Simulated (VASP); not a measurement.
# AlFe (Pm-3m) in VASP: settings compared

Aim: see how the results for AlFe move with the level of theory and the settings. Levels: PBEsol+D4, RPBE+D3(BJ), PBEsol+D3(BJ), PBEsol-based global hybrid with 25 % exact exchange. Tasks: relaxation of cell and atoms, single point.

Program: VASP 6.6.1. These are calculated values, not measurements. Logs are shortened: lines on timing, memory, paths and dates and some standing lists are left out, and cuts for length are marked.

### Step 1. The cell of the first run

The structure is cubic, space group Pm-3m (No. 221). Conventional cell: a = 2.910 Å, b = 2.910 Å, c = 2.910 Å, α = 90.00°, β = 90.00°, γ = 90.00°. Fe (site symmetry m-3m) has 8 Al at 2.52 Å and 6 Fe at 2.91 Å within 3.3 Å. Al (site symmetry m-3m) has 8 Fe at 2.52 Å and 6 Al at 2.91 Å within 3.3 Å.

### Step 2. Relaxation of cell and atoms, PBEsol+D4, collinear spin, ferromagnetic start

File INCAR:

```
ALGO = Normal ; EDIFF = 1E-6
EDIFFG = -0.01 ; ENCUT = 600
GGA = PS ; IBRION = 2
ISIF = 3 ; ISMEAR = -1
ISPIN = 2 ; IVDW = 13
LASPH = T ; LCHARG = F
LMAXMIX = 4 ; LORBIT = 11
LREAL = F ; LWAVE = F
MAGMOM = 3 0 ; NELM = 150
NSW = 60 ; PREC = Accurate
SIGMA = 0.05
```

File KPOINTS:

```
k-points
0
Gamma
  9 9 9
```

File POSCAR:

```
AlFe
1.0
    2.9100000000      0.0000000000      0.0000000000
    0.0000000000      2.9100000000      0.0000000000
    0.0000000000      0.0000000000      2.9100000000
Fe Al
1 1
Direct
    0.5000000000      0.5000000000      0.5000000000
    0.0000000000      0.0000000000      0.0000000000
```

Potentials or basis: VASP PAW PBE potentials, release 64 (Fe, Al).

On the command line:

```bash
> cat potpaw_PBE.64/Fe/POTCAR potpaw_PBE.64/Al/POTCAR > POTCAR
> mpirun -np 1 vasp_std > vasp.out
```

OUTCAR:

```text
EDIFF = 1E-6
   EDIFFG = -0.01
   ENCUT = 600
   GGA = PS
   IBRION = 2
   ISIF = 3
   ISMEAR = -1
   ISPIN = 2
   IVDW = 13
   LASPH = T
   LORBIT = 11
   LREAL = F
   NELM = 150
   NSW = 60
   PREC = Accurate

 ion  position               nearest neighbor table
   1  0.500  0.500  0.500-   2 2.52   2 2.52   2 2.52   2 2.52   2 2.52   2 2.52   2 2.52   2 2.52

   2  0.000  0.000  0.000-   1 2.52   1 2.52   1 2.52   1 2.52   1 2.52   1 2.52   1 2.52   1 2.52

  LATTYP: Found a simple cubic cell.
 ALAT       =     2.9100000000

  Lattice vectors:

 A1 = (   2.9100000000,   0.0000000000,   0.0000000000)
 A2 = (   0.0000000000,   2.9100000000,   0.0000000000)
 A3 = (   0.0000000000,   0.0000000000,   2.9100000000)

Analysis of symmetry for initial positions (statically):
=====================================================================
 Subroutine PRICEL returns:
 Original cell was already a primitive cell.

 Routine SETGRP: Setting up the symmetry group for a
 simple cubic supercell.

 Subroutine GETGRP returns: Found 48 space group operations
 (whereof 48 operations were pure point group operations)
 out of a pool of 48 trial point group operations.

The static configuration has the point symmetry O_h .

Analysis of symmetry for dynamics (positions and initial velocities):
=====================================================================
 Subroutine PRICEL returns:
 Original cell was already a primitive cell.

 Routine SETGRP: Setting up the symmetry group for a
 simple cubic supercell.

 Subroutine GETGRP returns: Found 48 space group operations
 (whereof 48 operations were pure point group operations)
 out of a pool of 48 trial point group operations.

The dynamic configuration has the point symmetry O_h .

Analysis of structural, dynamic, and magnetic symmetry:
=====================================================================
 Subroutine PRICEL returns:
 Original cell was already a primitive cell.

 Routine SETGRP: Setting up the symmetry group for a
 simple cubic supercell.

 Subroutine GETGRP returns: Found 48 space group operations
 (whereof 48 operations were pure point group operations)
 out of a pool of 48 trial point group operations.

The overall configuration has the point symmetry O_h .

 Subroutine INISYM returns: Found 48 space group operations
 (whereof 48 operations are pure point group operations),
 and found     1 'primitive' translations

----------------------------------------------------------------------------------------

                                     Primitive cell

  volume of cell :      24.6422

  direct lattice vectors                    reciprocal lattice vectors
     2.910000000  0.000000000  0.000000000     0.343642612  0.000000000  0.000000000
     0.000000000  2.910000000  0.000000000     0.000000000  0.343642612  0.000000000
     0.000000000  0.000000000  2.910000000     0.000000000  0.000000000  0.343642612

  length of vectors
     2.910000000  2.910000000  2.910000000     0.343642612  0.343642612  0.343642612

  position of ions in fractional coordinates (direct lattice)
     0.500000000  0.500000000  0.500000000
     0.000000000  0.000000000  0.000000000

  ion indices of the primitive-cell ions
   primitive index   ion index
                 1           1
                 2           2

----------------------------------------------------------------------------------------

 KPOINTS: k-points

Automatic generation of k-mesh.
 Grid dimensions read from file:
 generate k-points for:    9    9    9

 Generating k-lattice:

  Cartesian coordinates                     Fractional coordinates (reciprocal lattice)
     0.038182512  0.000000000  0.000000000     0.111111111  0.000000000  0.000000000
     0.000000000  0.038182512  0.000000000     0.000000000  0.111111111  0.000000000
     0.000000000  0.000000000  0.038182512     0.000000000  0.000000000  0.111111111

  Length of vectors
     0.038182512  0.038182512  0.038182512

  Shift w.r.t. Gamma in fractional coordinates (k-lattice)
     0.000000000  0.000000000  0.000000000

 Subroutine IBZKPT returns following result:
 ===========================================

 Found     35 irreducible k-points:

 Following reciprocal coordinates:
            Coordinates               Weight
  0.000000  0.000000  0.000000      1.000000
  0.111111  0.000000  0.000000      6.000000
  0.222222  0.000000  0.000000      6.000000
  0.333333  0.000000  0.000000      6.000000
  0.444444  0.000000  0.000000      6.000000
  0.111111  0.111111  0.000000     12.000000
[... 16 lines left out ...]
  0.333333  0.333333  0.111111     24.000000
  0.444444  0.333333  0.111111     48.000000
 [... further k-points ...]
   k-points           NKPTS =     35   k-points in BZ     NKDIM =     35   number of bands    NBANDS=     11
   number of dos      NEDOS =    301   number of ions     NIONS =      2
   total plane-waves  NPLWV =  13824
   dimension x,y,z NGX =    24 NGY =   24 NGZ =   24
   dimension x,y,z NGXF=    48 NGYF=   48 NGZF=   48
   ions per type =               1   1
   NGX,Y,Z   is equivalent  to a cutoff of  13.71, 13.71, 13.71 a.u.
   NGXF,Y,Z  is equivalent  to a cutoff of  27.42, 27.42, 27.42 a.u.
 SYSTEM =  unknown system
   PREC   = accura    normal or accurate (medium, high low for compatibility)
   ISTART =      0    job   : 0-new  1-cont  2-samecut
   ICHARG =      2    charge: 1-file 2-atom 10-const
   ISPIN  =      2    spin polarized calculation?
   LNONCOLLINEAR =      F non collinear calculations
   LSORBIT =      F    spin-orbit coupling
   LASPH  =      T    aspherical Exc in radial PAW
   ENCUT  =  600.0 eV  44.10 Ry    6.64 a.u.   5.81  5.81  5.81*2*pi/ulx,y,z
   NELM   =    150;   NELMIN=  2; NELMDL= -5     # of ELM steps
   EDIFF  = 0.1E-05   stopping-criterion for ELM
   LREAL  =      F    real-space projection
   EDIFFG = -.1E-01   stopping-criterion for IOM
   NSW    =     60    number of steps for IOM
   IBRION =      2    ionic relax: 0-MD 1-quasi-New 2-CG
   NFREE  =      1    steps in history (QN), initial steepest desc. (CG)
   ISIF   =      3    stress and relaxation
   ISYM   =      2    0-nonsym 1-usesym 2-fastsym
   POTIM  = 0.5000    time-step for ionic-motion
   TEBEG  =    0.0;   TEEND  =   0.0 temperature during run
   PSTRESS=    0.0 pullay stress
   NELECT =      11.0000    total number of electrons
   NUPDOWN=      -1.0000    fix difference up-down
   EMIN   =  10.00;   EMAX   =-10.00  energy-range for DOS
   EFERMI =   0.00;   METHOD = LEGACY
   ISMEAR =    -1;   SIGMA  =   0.05  broadening in eV -4-tet -1-fermi 0-gaus
   EFERMI_NEDOS =   21; number of points for ismear=-14 and -15
   IALGO  =     38    algorithm
   IMIX   =      4    mixing-type and parameters
     AMIX     =   0.40;   BMIX     =  1.00
     AMIX_MAG =   1.60;   BMIX_MAG =  1.00
  volume/ion in A,a.u.               =      12.32        83.15
  Fermi-wavevector in a.u.,A,eV,Ry     =   1.251160  2.364349 21.298567  1.565401
  Thomas-Fermi vector in A             =   2.385120
   LORBIT       =     11    0 simple, 1 ext, 2 COOP (PROOUT), +10 PAW based schemes
   GGA     = PS    functional components
   LHFCALC =     F    Hartree Fock is set to
   AEXX    =    0.0000 exact exchange contribution
   IVDW    =    13    specifies the selected vdW correction
   LEPSILON=     F    determine dielectric tensor
   LRPA    =     F    only Hartree local field effects (RPA)
 conjugate gradient relaxation of ions
 spin polarized calculation
  energy-cutoff  :      600.00
  volume of cell :       24.64
 maximum number of plane-waves:       843
 NGX is ok and might be reduce to    24

--------------------------------------- Ionic step        1  -------------------------------------------

 number of electron      10.9999994 magnetization       0.6563925

 Free energy of the ion-electron system (eV)
  ---------------------------------------------------
  ext. energy  EPLUGINS =         0.00000000
  ---------------------------------------------------
  free energy    TOTEN  =       -13.68416685 eV

  energy without entropy =      -13.66513827  energy(sigma->0) =      -13.67465256

------------------------ aborting loop because EDIFF is reached ----------------------------------------

  DFT-D4 for vdW energy calculation

  Edisp (eV):   -0.44792

  FORCE on cell =-STRESS in cart. coord.  units (eV):
  Direction    XX          YY          ZZ          XY          YZ          ZX
  --------------------------------------------------------------------------------------
  -------------------------------------------------------------------------------------
  Total      -2.10833    -2.10833    -2.10833     0.00000     0.00000     0.00000
  in kB    -137.07862  -137.07862  -137.07862     0.00000     0.00000     0.00000
  external pressure =     -137.08 kB  Pullay stress =        0.00 kB
[... 61 lines left out ...]
  energy  without entropy=      -14.1313906612  energy(sigma->0) =      -14.13889783

--------------------------------------- Ionic step        3  -------------------------------------------

 number of electron      11.0000006 magnetization       0.5822958

 Free energy of the ion-electron system (eV)
  ---------------------------------------------------
  ext. energy  EPLUGINS =         0.00000000
  ---------------------------------------------------
  free energy    TOTEN  =       -13.74039744 eV

  energy without entropy =      -13.72327994  energy(sigma->0) =      -13.73183869

 E-fermi :   8.3334     XC(G=0): -12.4809

 val. band max:        8.3198384241   @ k =   0.4444   0.2222   0.1111
 cond. band min:       8.3963276315   @ k =   0.1111   0.1111   0.1111
 fundamental gap:      0.0764892074
 Fermi energy:         8.3333878647

 spin component 1

 k-point     1 :       0.0000    0.0000    0.0000
  band No.  band energies     occupation
      1      -2.2871      1.00000
      2       5.7259      1.00000
      3       5.7259      1.00000
      4       8.0924      0.99200
      5       8.0924      0.99200
      6       8.0924      0.99200
      7      15.0172      0.00000
      8      15.0172      0.00000
      9      15.0172      0.00000
     10      17.9627      0.00000
     11      17.9627      0.00000
[... 309 lines left out ...]
 k-point    24 :       0.4444    0.3333    0.1111
  band No.  band energies     occupation
      1       2.7976      1.00000
      2       4.5412      1.00000
      3       6.0391      1.00000
      4       6.7596      1.00000
      5       7.5373      1.00000
      6       7.6803      1.00000
      7       9.4147      0.00000
      8      13.0142      0.00000
      9      14.3773      0.00000
     10      18.7859      0.00000
     11      20.9586      0.00000

 [... further k-points ...]

 spin component 2

 k-point     1 :       0.0000    0.0000    0.0000
  band No.  band energies     occupation
      1      -2.2743      1.00000
      2       6.0172      1.00000
      3       6.0172      1.00000
      4       8.7958      0.00010
      5       8.7958      0.00010
      6       8.7958      0.00010
      7      15.0514      0.00000
      8      15.0514      0.00000
      9      15.0514      0.00000
     10      18.0344      0.00000
     11      18.0344      0.00000
[... 355 lines left out ...]
  FREE ENERGIE OF THE ION-ELECTRON SYSTEM (eV)
  ---------------------------------------------------
  free  energy   TOTEN  =       -14.2238653461 eV

  energy  without entropy=      -14.2067478449  energy(sigma->0) =      -14.21530660

 reached required accuracy - stopping structural energy minimisation

 total charge

# of ion       s       p       d       tot
------------------------------------------
    1        0.454   0.540   6.536   7.530
    2        0.405   0.457   0.000   0.862
--------------------------------------------------
tot          0.859   0.997   6.536   8.392

 magnetization (x)

# of ion       s       p       d       tot
------------------------------------------
    1       -0.002   0.002   0.616   0.617
    2       -0.006  -0.013   0.000  -0.019
--------------------------------------------------
tot         -0.008  -0.011   0.616   0.598
```

It took 20 s on 1 thread of Intel Xeon 8481C, shared host; peak memory 0.17 GiB.

What came out:

| Quantity | Value |
| --- | --- |
| Free energy | -14.2239 eV |
| Relaxed volume | 11.34 Å³/atom |
| Relaxed cell | a = 2.831 Å, b = 2.831 Å, c = 2.831 Å, α = 90.00°, β = 90.00°, γ = 90.00° |
| Space group after relaxing (to 0.1 Å) | Pm-3m (No. 221) |
| Energy gained by relaxing | 45.9 meV/atom |
| Ionic steps | 3 |
| Pressure after relaxing | -0.1 GPa |
| Net moment | 0.58 μB per cell |
| Site moments | Fe +0.62; Al -0.02 μB |
| Valence electrons inside the program's atomic spheres | Fe 7.53; Al 0.86 |
| Dispersion energy per atom | -0.242 eV |

Step by step:
| step | energy change (eV) | largest force (eV/Å) | pressure (GPa) | volume (Å³) |
| --- | --- | --- | --- | --- |
| 1 | 0.0000 | 0.0000 | -13.71 | 24.64 |
| 2 | -0.0143 | 0.0000 | 16.57 | 21.07 |
| 3 | -0.0918 | 0.0000 | -0.11 | 22.68 |

Final structure:
```xyz
2
Lattice="2.8306 0.0000 0.0000 0.0000 2.8306 0.0000 0.0000 0.0000 2.8306" Properties=species:S:1:pos:R:3 pbc="T T T"
Fe    1.4153    1.4153    1.4153
Al    0.0000    0.0000    0.0000
```

Levels at points of the mesh, in eV from the Fermi level:
Spin up:
```
           k point  band 2  band 3  band 4  band 5  band 6  band 7  band 8  band 9  band 10  band 11
(0.00, 0.00, 0.00)   -2.61   -2.61   -0.24   -0.24   -0.24    6.68    6.68    6.68     9.63     9.63
```
Spin down:
| k point | band 2 | band 3 | band 4 | band 5 | band 6 | band 7 | band 8 | band 9 |
| --- | --- | --- | --- | --- | --- | --- | --- | --- |
| (0.00, 0.00, 0.00) | -2.32 | -2.32 | 0.46 | 0.46 | 0.46 | 6.72 | 6.72 | 6.72 |

Caveat: the PAW data sets were made with another functional, which shifts forces and pressure a little.

### Step 3. Single point, RPBE+D3(BJ), collinear spin, ferromagnetic start

This run uses another cell than the first one, of 10.39 Å³/atom.

File INCAR:

```
SYSTEM = AlFe
  ALGO = Normal
  EDIFF = 1E-6
  ENCUT = 520
  GGA = RP
  ISIF = 2
  ISMEAR = -1
  ISPIN = 2
  IVDW = 12
  LASPH = .True.
  LCHARG = .False.
  LMAXMIX = 4
  LORBIT = 11
  LREAL = .False.
  LWAVE = .False.
  MAGMOM = 3 0
  NBANDS = 16
  NELM = 150
  PREC = Accurate
  SIGMA = 0.05
```

File KPOINTS:

```
k-points
0
Gamma
  9 9 9
  0 0 0
```

File POSCAR:

```
AlFe
1.0
    2.7493617733      0.0000000000      0.0000000000
    0.0000000000      2.7493617733      0.0000000000
    0.0000000000      0.0000000000      2.7493617733
Fe Al
1 1
Direct
    0.5000000000      0.5000000000      0.5000000000
    0.0000000000      0.0000000000      0.0000000000
```

Potentials or basis: VASP PAW PBE potentials, release 64 (Fe, Al).

On the command line:

```bash
> cat potpaw_PBE.64/Fe/POTCAR potpaw_PBE.64/Al/POTCAR > POTCAR
> mpirun -np 1 vasp_std > vasp.out
```

OUTCAR:

```text
SYSTEM = AlFe
   EDIFF = 1E-6
   ENCUT = 520
   GGA = RP
   ISIF = 2
   ISMEAR = -1
   ISPIN = 2
   IVDW = 12
   LASPH = .True.
   LORBIT = 11
   LREAL = .False.
   NELM = 150
   PREC = Accurate
 IVDW          = 12

 ion  position               nearest neighbor table
   1  0.500  0.500  0.500-   2 2.38   2 2.38   2 2.38   2 2.38   2 2.38   2 2.38   2 2.38   2 2.38

   2  0.000  0.000  0.000-   1 2.38   1 2.38   1 2.38   1 2.38   1 2.38   1 2.38   1 2.38   1 2.38

  LATTYP: Found a simple cubic cell.
 ALAT       =     2.7493617733

  Lattice vectors:

 A1 = (   2.7493617733,   0.0000000000,   0.0000000000)
 A2 = (   0.0000000000,   2.7493617733,   0.0000000000)
 A3 = (   0.0000000000,   0.0000000000,   2.7493617733)

Analysis of symmetry for initial positions (statically):
=====================================================================
 Subroutine PRICEL returns:
 Original cell was already a primitive cell.

 Routine SETGRP: Setting up the symmetry group for a
 simple cubic supercell.

 Subroutine GETGRP returns: Found 48 space group operations
 (whereof 48 operations were pure point group operations)
 out of a pool of 48 trial point group operations.

[... 1102 lines left out ...]
------------------------ aborting loop because EDIFF is reached ----------------------------------------

 Edisp (eV)   -4.84294

 E8    (eV) :    -3.1981

  FORCE on cell =-STRESS in cart. coord.  units (eV):
  Direction    XX          YY          ZZ          XY          YZ          ZX
  --------------------------------------------------------------------------------------
  -------------------------------------------------------------------------------------
  Total      -0.02714    -0.02714    -0.02714    -0.00000    -0.00000    -0.00000
  in kB      -2.09248    -2.09248    -2.09248    -0.00000    -0.00000    -0.00000
  external pressure =       -2.09 kB  Pullay stress =        0.00 kB

 VOLUME and BASIS-vectors are now :
 -----------------------------------------------------------------------------
  energy-cutoff  :      520.00
  volume of cell :       20.78
      direct lattice vectors                 reciprocal lattice vectors
     2.749361773  0.000000000  0.000000000     0.363720777  0.000000000  0.000000000
     0.000000000  2.749361773  0.000000000     0.000000000  0.363720777  0.000000000
     0.000000000  0.000000000  2.749361773     0.000000000  0.000000000  0.363720777

 POSITION                                       TOTAL-FORCE (eV/Angst)
 -----------------------------------------------------------------------------------
      1.37468      1.37468      1.37468         0.000000      0.000000      0.000000
      0.00000      0.00000      0.00000         0.000000      0.000000      0.000000
 -----------------------------------------------------------------------------------
    total drift:                               -0.000000      0.000000     -0.000000

  FREE ENERGIE OF THE ION-ELECTRON SYSTEM (eV)
  ---------------------------------------------------
  free  energy   TOTEN  =       -16.3647619516 eV

  energy  without entropy=      -16.3501961377  energy(sigma->0) =      -16.35747904

 total charge

# of ion       s       p       d       tot
------------------------------------------
    1        0.489   0.615   6.617   7.721
    2        0.425   0.503   0.000   0.929
--------------------------------------------------
tot          0.914   1.119   6.617   8.650

 magnetization (x)

# of ion       s       p       d       tot
------------------------------------------
    1       -0.001   0.000   0.533   0.532
    2       -0.006  -0.012   0.000  -0.018
--------------------------------------------------
tot         -0.007  -0.012   0.533   0.514
```

stdout:

```text
POSCAR found type information on POSCAR FeAl
 POSCAR found :  2 types and       2 ions
 scaLAPACK will be used
 -----------------------------------------------------------------------------
|                                                                             |
|                                                                             |
|     You enforced a specific xc type in the INCAR file but a different       |
|     I HOPE YOU KNOW WHAT YOU ARE DOING!                                     |
|                                                                             |
 -----------------------------------------------------------------------------

 LDA part: xc-table for (Slater+PW92), standard interpolation
 POSCAR, INCAR and KPOINTS ok, starting setup
 FFT: planning ... GRIDC
 FFT: planning ... GRID_SOFT
 FFT: planning ... GRID
 WAVECAR not read
 entering main loop
```

It took 18 s on 1 thread of Intel Xeon 8481C, shared host; peak memory 0.15 GiB.

What came out:

```
Free energy                                           : -16.3648 eV
Pressure                                              : -0.2 GPa
Net moment                                            : 0.50 μB per cell
Site moments                                          : Fe +0.53; Al -0.02 μB
Valence electrons inside the program's atomic spheres : Fe 7.72; Al 0.93
Dispersion energy per atom                            : -2.421 eV
```

Caveat: the dispersion term is far too large for a dense solid, which distorts pressure and volume; the PAW data sets were made with another functional, which shifts forces and pressure a little.

(Part 1 of 2 ends here.)
